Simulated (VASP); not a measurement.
# SiGe in VASP: notebook, part 2 of 2

VASP 6.6.1. The steps go on from the part before.

### Step 3. Single point, PBE+D3(BJ)

Contents of INCAR:

```
PREC = Accurate
ENCUT = 410
EDIFF = 1E-6
ISMEAR = 0
SIGMA = 0.1
LREAL = F
LASPH = T
NELM = 120
ALGO = Normal
ISIF = 2
LWAVE = F
LCHARG = F
LDIPOL = T
IDIPOL = 3
DIPOL = 0.5 0.5 0.385
GGA = PE
IVDW = 12
NBANDS = 26
GGA_COMPAT = F
NELMDL = -8
```

Contents of KPOINTS:

```
Automatic mesh
0
Gamma
  9 9 1
```

Contents of POSCAR:

```
SiGe
1.0
    3.9206516688      0.0000000000      0.0000000000
   -1.9603258344      3.3953839446      0.0000000000
    0.0000000000      0.0000000000     18.6760188852
Si Ge
2 2
Direct
    0.3333333333      0.6666666667      0.2724354411
    0.1666666667      1.3333333333      0.5288075015
    0.6666666667      0.3333333333      0.2409507094
    0.5000000000      1.0000000000      0.4973227699
```

Potentials or basis: VASP PAW PBE potentials, release 64 (Si, Ge_d).

Started as:

```bash
> cat potpaw_PBE.64/Si/POTCAR potpaw_PBE.64/Ge_d/POTCAR > POTCAR
> mpirun -np 1 vasp_std > vasp.out
```

OUTCAR:

```text
PREC = Accurate
   ENCUT = 410
   EDIFF = 1E-6
   ISMEAR = 0
   LREAL = F
   LASPH = T
   NELM = 120
   ISIF = 2
   GGA = PE
   IVDW = 12
   NELMDL = -8
 IVDW          = 12

 ion  position               nearest neighbor table
   1  0.333  0.667  0.272-   3 2.34   3 2.34   3 2.34
   2  0.167  0.333  0.529-   4 2.34   4 2.34   4 2.34
   3  0.667  0.333  0.241-   1 2.34   1 2.34   1 2.34
   4  0.500  0.000  0.497-   2 2.34   2 2.34   2 2.34

  LATTYP: Found a hexagonal cell.
 ALAT       =     3.9206516688
 C/A-ratio  =     4.7634986382

  Lattice vectors:

 A1 = (   3.9206516688,   0.0000000000,   0.0000000000)
 A2 = (  -1.9603258344,   3.3953839446,   0.0000000000)
 A3 = (   0.0000000000,   0.0000000000,  18.6760188852)

Analysis of symmetry for initial positions (statically):
=====================================================================
 Subroutine PRICEL returns:
 Original cell was already a primitive cell.

 Routine SETGRP: Setting up the symmetry group for a
 hexagonal supercell.

 Subroutine GETGRP returns: Found  2 space group operations
[... 177 lines left out ...]
 fundamental gap:      0.2255732843
 Fermi energy:        -1.1615317343

 k-point     1 :       0.0000    0.0000    0.0000
  band No.  band energies     occupation
      1     -25.5568      2.00000
      2     -25.5555      2.00000
      3     -25.5256      2.00000
      4     -25.5252      2.00000
      5     -25.5230      2.00000
      6     -25.5227      2.00000
[... 685 lines left out ...]
     25       4.5980      0.00000
     26       5.4223      0.00000

 [... further k-points ...]

------------------------ aborting loop because EDIFF is reached ----------------------------------------

 vacuum level on the upper side and lower side of the slab       (xc-potential included)        -0.124        -0.216

 Edisp (eV)   -0.84890

 E8    (eV) :    -0.3737

  FORCE on cell =-STRESS in cart. coord.  units (eV):
  Direction    XX          YY          ZZ          XY          YZ          ZX
  --------------------------------------------------------------------------------------
  -------------------------------------------------------------------------------------
  Total      -0.27081    -0.25768    -0.87012     0.00000    -0.12405     0.00000
  in kB      -1.74521    -1.66058    -5.60733     0.00000    -0.79942     0.00000
  external pressure =       -3.00 kB  Pullay stress =        0.00 kB

 VOLUME and BASIS-vectors are now :
 -----------------------------------------------------------------------------
  energy-cutoff  :      410.00
  volume of cell :      248.62
      direct lattice vectors                 reciprocal lattice vectors
     3.920651669  0.000000000  0.000000000     0.255059639  0.147258751  0.000000000
    -1.960325834  3.395383945  0.000000000     0.000000000  0.294517503  0.000000000
     0.000000000  0.000000000 18.676018885     0.000000000  0.000000000  0.053544602

 POSITION                                       TOTAL-FORCE (eV/Angst)
 -----------------------------------------------------------------------------------
     -0.00000      2.26359      5.08801         0.000000      0.018025      0.128480
      0.00000      1.13179      9.87602         0.000000     -0.003772     -0.038755
      1.96033      1.13179      4.50000         0.000000      0.009625      0.038633
      1.96033      0.00000      9.28801        -0.000000     -0.023878     -0.128358
 -----------------------------------------------------------------------------------
    total drift:                               -0.000002      0.000017     -0.001385

  FREE ENERGIE OF THE ION-ELECTRON SYSTEM (eV)
  ---------------------------------------------------
  free  energy   TOTEN  =       -18.4151559598 eV

  energy  without entropy=      -18.4143751418  energy(sigma->0) =      -18.41476555

 vacuum level on the upper side and lower side of the slab         3.334         3.245
```

stdout:

```text
POSCAR found type information on POSCAR SiGe
 POSCAR found :  2 types and       4 ions
 scaLAPACK will be used
 LDA part: xc-table for (Slater+PW92), standard interpolation
 POSCAR, INCAR and KPOINTS ok, starting setup
 FFT: planning ... GRIDC
 FFT: planning ... GRID_SOFT
 FFT: planning ... GRID
 WAVECAR not read
 entering main loop
```

Run time: 94 s. Hardware: 1 thread of Intel Xeon 6975P-C (Granite Rapids), shared host; peak memory 0.35 GiB.

What came out:

```yaml
Free_energy: -18.4152 eV
Largest_force: 0.131 eV/Å
Band_gap_on_the_k_mesh: 0.23 eV, direct
Dispersion_energy_per_atom: -0.212 eV
```

Forces on the atoms (eV/Å):
```
Si   0.000  0.018  0.128
Si   0.000 -0.004 -0.039
Ge   0.000  0.010  0.039
Ge   0.000 -0.024 -0.128
```

Levels at points of the mesh, in eV from the valence-band top:
| k point | band 16 | band 17 | band 18 | band 19 | band 20 | band 21 |
| --- | --- | --- | --- | --- | --- | --- |
| (0.00, 0.00, 0.00) | -0.69 | -0.67 | -0.67 | 1.38 | 1.39 | 2.21 |

### Step 4. Single point, PBE+D3(BJ)

INCAR is that of step 3.

Contents of KPOINTS:

```
regular mesh
0
Gamma
  9 9 1
```

Contents of POSCAR:

```
SiGe
1.0
    3.9206516688      0.0000000000      0.0000000000
   -1.9603258344      3.3953839446      0.0000000000
    0.0000000000      0.0000000000     18.6760188852
Si Ge
2 2
Direct
    0.3333333333      0.6666666667      0.2724354411
    0.3333333333      1.1666666667      0.5288075015
    0.6666666667      0.3333333333      0.2409507094
    0.6666666667      0.8333333333      0.4973227699
```

Started as:

```bash
> cat potpaw_PBE.64/Si/POTCAR potpaw_PBE.64/Ge_d/POTCAR > POTCAR
> mpirun -np 1 vasp_std > vasp.out
```

Run time: 99 s. Hardware: 1 thread of Intel Xeon 6975P-C (Granite Rapids), shared host; peak memory 0.36 GiB.

The run converged. Its results:

```
Free energy                : -18.4165 eV
Largest force              : 0.133 eV/Å
Band gap on the k mesh     : 0.12 eV, direct
Dispersion energy per atom : -0.212 eV
```

Forces on the atoms (eV/Å):
```
Si   0.020  0.011  0.130
Si   0.002  0.001 -0.042
Ge   0.001  0.001  0.042
Ge  -0.023 -0.013 -0.130
```

Levels at points of the mesh, in eV from the valence-band top:
| k point | band 16 | band 17 | band 18 | band 19 | band 20 | band 21 |
| --- | --- | --- | --- | --- | --- | --- |
| (0.00, 0.00, 0.00) | -0.74 | -0.72 | -0.71 | 1.33 | 1.36 | 2.15 |
